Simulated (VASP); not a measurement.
# Ga (Pm-3m) in VASP: relaxation of cell and atoms with PBE

Aim: the relaxation of cell and atoms of Ga with PBE.

All numbers are computed with VASP 6.6.1; they aren't measurements. Logs are shortened: lines on timing, memory, paths and dates and some standing lists are left out, and cuts for length are marked.

**1. The cell of the first run**

It takes space group Pm-3m (No. 221, cubic). The conventional cell has a = 2.766 Å, b = 2.766 Å, c = 2.766 Å, α = 90.00°, β = 90.00°, γ = 90.00°. Within 3.6 Å of Ga (site symmetry m-3m) lie 6 Ga at 2.77 Å.

This isn't the form of Ga at room conditions, which is orthorhombic.

**2. Relaxation of cell and atoms, PBE**

INCAR reads:

```
SYSTEM = Ga
PREC = Accurate ; ENCUT = 500
EDIFF = 1E-7 ; ISMEAR = -1
SIGMA = 0.1 ; LREAL = .False.
LASPH = .True. ; NELM = 120
ALGO = Normal ; ISIF = 3
LWAVE = .False. ; LCHARG = .False.
GGA = PE ; IBRION = 2
NSW = 80 ; EDIFFG = -0.01
GGA_COMPAT = .False. ; NELMIN = 4
```

KPOINTS reads:

```
Automatic mesh
0
Gamma
  11 11 11
  0 0 0
```

POSCAR reads:

```
Ga
1.0
    2.7660252371      0.0000000000      0.0000000000
    0.0000000000      2.7660252371      0.0000000000
    0.0000000000      0.0000000000      2.7660252371
Ga
1
Direct
    0.0000000000      0.0000000000      0.0000000000
```

Potentials or basis: VASP PAW PBE potentials, release 64 (Ga_d).

Command:

```
cat potpaw_PBE.64/Ga_d/POTCAR > POTCAR
mpirun -np 1 vasp_std > vasp.out
```

OUTCAR:

```text
SYSTEM = Ga
   PREC = Accurate
   ENCUT = 500
   EDIFF = 1E-7
   ISMEAR = -1
   LREAL = .False.
   LASPH = .True.
   NELM = 120
   ISIF = 3
   GGA = PE
   IBRION = 2
   NSW = 80
   EDIFFG = -0.01
   NELMIN = 4

 ion  position               nearest neighbor table
   1  0.000  0.000  0.000-

  LATTYP: Found a simple cubic cell.
 ALAT       =     2.7660252371

  Lattice vectors:

 A1 = (   2.7660252371,   0.0000000000,   0.0000000000)
 A2 = (   0.0000000000,   2.7660252371,   0.0000000000)
 A3 = (   0.0000000000,   0.0000000000,   2.7660252371)

Analysis of symmetry for initial positions (statically):
=====================================================================
 Subroutine PRICEL returns:
 Original cell was already a primitive cell.

 Routine SETGRP: Setting up the symmetry group for a
 simple cubic supercell.

 Subroutine GETGRP returns: Found 48 space group operations
 (whereof 48 operations were pure point group operations)
 out of a pool of 48 trial point group operations.

The static configuration has the point symmetry O_h .

Analysis of symmetry for dynamics (positions and initial velocities):
=====================================================================
 Subroutine PRICEL returns:
 Original cell was already a primitive cell.

 Routine SETGRP: Setting up the symmetry group for a
 simple cubic supercell.

 Subroutine GETGRP returns: Found 48 space group operations
 (whereof 48 operations were pure point group operations)
 out of a pool of 48 trial point group operations.

The dynamic configuration has the point symmetry O_h .

 Subroutine INISYM returns: Found 48 space group operations
 (whereof 48 operations are pure point group operations),
 and found     1 'primitive' translations

----------------------------------------------------------------------------------------

                                     Primitive cell

  volume of cell :      21.1626

  direct lattice vectors                    reciprocal lattice vectors
     2.766025237  0.000000000  0.000000000     0.361529601  0.000000000  0.000000000
     0.000000000  2.766025237  0.000000000     0.000000000  0.361529601  0.000000000
     0.000000000  0.000000000  2.766025237     0.000000000  0.000000000  0.361529601

  length of vectors
     2.766025237  2.766025237  2.766025237     0.361529601  0.361529601  0.361529601

  position of ions in fractional coordinates (direct lattice)
     0.000000000  0.000000000  0.000000000

  ion indices of the primitive-cell ions
   primitive index   ion index
                 1           1
[... 91 lines left out ...]
     AMIX     =   0.40;   BMIX     =  1.00
     AMIX_MAG =   1.60;   BMIX_MAG =  1.00
  volume/ion in A,a.u.               =      21.16       142.81
  Fermi-wavevector in a.u.,A,eV,Ry     =   1.391660  2.629856 26.350642  1.936718
  Thomas-Fermi vector in A             =   2.515478
   LORBIT       =      0    0 simple, 1 ext, 2 COOP (PROOUT), +10 PAW based schemes
   GGA     = PE    functional components
   LHFCALC =     F    Hartree Fock is set to
   AEXX    =    0.0000 exact exchange contribution
   IVDW    =     0    specifies the selected vdW correction
   LEPSILON=     F    determine dielectric tensor
   LRPA    =     F    only Hartree local field effects (RPA)
 conjugate gradient relaxation of ions
 non-spin polarized calculation
  energy-cutoff  :      500.00
  volume of cell :       21.16
 maximum number of plane-waves:       546
   NGX = 11   NGY = 11   NGZ = 11

--------------------------------------- Ionic step        1  -------------------------------------------

 number of electron      12.9999990 magnetization

 Free energy of the ion-electron system (eV)
  ---------------------------------------------------
  ext. energy  EPLUGINS =         0.00000000
  ---------------------------------------------------
  free energy    TOTEN  =        -2.82931480 eV

  energy without entropy =       -2.81294848  energy(sigma->0) =       -2.82113164

------------------------ aborting loop because EDIFF is reached ----------------------------------------

  FORCE on cell =-STRESS in cart. coord.  units (eV):
  Direction    XX          YY          ZZ          XY          YZ          ZX
  --------------------------------------------------------------------------------------
  -------------------------------------------------------------------------------------
  Total       -0.2299320     -0.2299320     -0.2299320      0.0000000      0.0000000      0.0000000
  in kB      -17.4077102    -17.4077102    -17.4077102      0.0000000      0.0000000      0.0000000
  external PRESSURE =     -17.4077102 kB  Pullay stress =       0.0000000 kB
[... 92 lines left out ...]
--------------------------------------- Ionic step        4  -------------------------------------------

 number of electron      13.0000027 magnetization

 Free energy of the ion-electron system (eV)
  ---------------------------------------------------
  ext. energy  EPLUGINS =         0.00000000
  ---------------------------------------------------
  free energy    TOTEN  =        -2.83458338 eV

  energy without entropy =       -2.81782971  energy(sigma->0) =       -2.82620654

 E-fermi :   4.6926     XC(G=0): -10.5943

 val. band max:        4.5827421645   @ k =   0.3636   0.2727   0.0909
 cond. band min:       4.7415705521   @ k =   0.4545   0.4545   0.0000
 fundamental gap:      0.1588283876
 Fermi energy:         4.6925901550

 k-point     1 :       0.0000    0.0000    0.0000
  band No.  band energies     occupation
      1     -10.4110      2.00000
      2     -10.4110      2.00000
      3      -9.9079      2.00000
      4      -9.9079      2.00000
      5      -9.9079      2.00000
      6      -5.8155      2.00000
      7      13.5811      0.00000
      8      13.5811      0.00000
      9      13.5811      0.00000
     10      16.5155      0.00000
[... 287 lines left out ...]
 k-point    24 :       0.2727    0.0909    0.0909
  band No.  band energies     occupation
      1     -10.3466      2.00000
      2     -10.1978      2.00000
      3     -10.0051      2.00000
      4      -9.9995      2.00000
      5      -9.9231      2.00000
      6      -3.9750      2.00000
      7       5.8651      0.00002
      8      12.7525      0.00000
      9      13.4004      0.00000
     10      20.6236      0.00000

 [... further k-points ...]

------------------------ aborting loop because EDIFF is reached ----------------------------------------

  FORCE on cell =-STRESS in cart. coord.  units (eV):
  Direction    XX          YY          ZZ          XY          YZ          ZX
  --------------------------------------------------------------------------------------
  -------------------------------------------------------------------------------------
  Total       -0.0058175     -0.0058175     -0.0058175      0.0000000      0.0000000     -0.0000000
  in kB       -0.4609267     -0.4609267     -0.4609267      0.0000000      0.0000000     -0.0000000
  external PRESSURE =      -0.4609267 kB  Pullay stress =       0.0000000 kB
[... 16 lines left out ...]
  FREE ENERGIE OF THE ION-ELECTRON SYSTEM (eV)
  ---------------------------------------------------
  free  energy   TOTEN  =        -2.8345833751 eV

  energy  without entropy=       -2.8178297140  energy(sigma->0) =       -2.82620654

 reached required accuracy - stopping structural energy minimisation
```

OSZICAR:

```text
N       E                     dE             d eps       ncg     rms          rms(c)
DAV:   1     0.358961377952E+02    0.35896E+02   -0.70142E+03  1186   0.214E+03
DAV:   2    -0.141491569833E+01   -0.37311E+02   -0.36593E+02  1160   0.238E+02
DAV:   3    -0.283446462449E+01   -0.14195E+01   -0.14122E+01  1308   0.439E+01
DAV:   4    -0.284782092300E+01   -0.13356E-01   -0.13351E-01  1302   0.447E+00
[... 28 lines left out ...]
DAV:   1    -0.283631291328E+01   -0.17714E-02   -0.22810E-02  1180   0.313E+00    0.238E-01
DAV:   2    -0.283493527046E+01    0.13776E-02   -0.26149E-03  1228   0.108E+00    0.107E-01
DAV:   3    -0.283462494597E+01    0.31032E-03   -0.36009E-04  1224   0.379E-01    0.250E-02
DAV:   4    -0.283458328608E+01    0.41660E-04   -0.33909E-05  1582   0.118E-01    0.772E-04
DAV:   5    -0.283458337509E+01   -0.89013E-07   -0.13064E-07   870   0.529E-03
   4 F= -.28345834E+01 E0= -.28262065E+01  d E =-.526857E-02
```

It took 18 s on 1 thread of Intel Xeon 8481C, shared host; peak memory 0.13 GiB.

Results:

- Free energy: -2.8346 eV
- Relaxed volume: 20.22 Å³/atom
- Relaxed cell: a = 2.724 Å, b = 2.724 Å, c = 2.724 Å, α = 90.00°, β = 90.00°, γ = 90.00°
- Space group after relaxing (to 0.1 Å): Pm-3m (No. 221)
- Energy gained by relaxing: 5.3 meV/atom
- Ionic steps: 4
- Pressure after relaxing: 0.0 GPa
- Band gap on the k mesh: zero (an odd number of electrons rules out a gap without spin polarisation)

The path:
| step | energy change (eV) | largest force (eV/Å) | pressure (GPa) | volume (Å³) |
| --- | --- | --- | --- | --- |
| 1 | 0.0000 | 0.0000 | -1.74 | 21.16 |
| 2 | -0.0049 | 0.0000 | -0.54 | 20.47 |
| 3 | -0.0052 | 0.0000 | 0.15 | 20.15 |
| 4 | -0.0053 | 0.0000 | -0.05 | 20.22 |

Final structure:
```yaml
crystal:
  lattice:
    - [2.72441, 0.00000, 0.00000]
    - [0.00000, 2.72441, 0.00000]
    - [0.00000, 0.00000, 2.72441]
  atoms:
    - { symbol: Ga, position: [0.00000, 0.00000, 0.00000] }
```

Levels at points of the mesh, in eV from the Fermi level:
| k point | band 4 | band 5 | band 6 | band 7 | band 8 | band 9 |
| --- | --- | --- | --- | --- | --- | --- |
| (0.00, 0.00, 0.00) | -14.60 | -14.60 | -10.51 | 8.89 | 8.89 | 8.89 |

The gap in the log of VASP goes by the Fermi energy; the results here count the filled bands.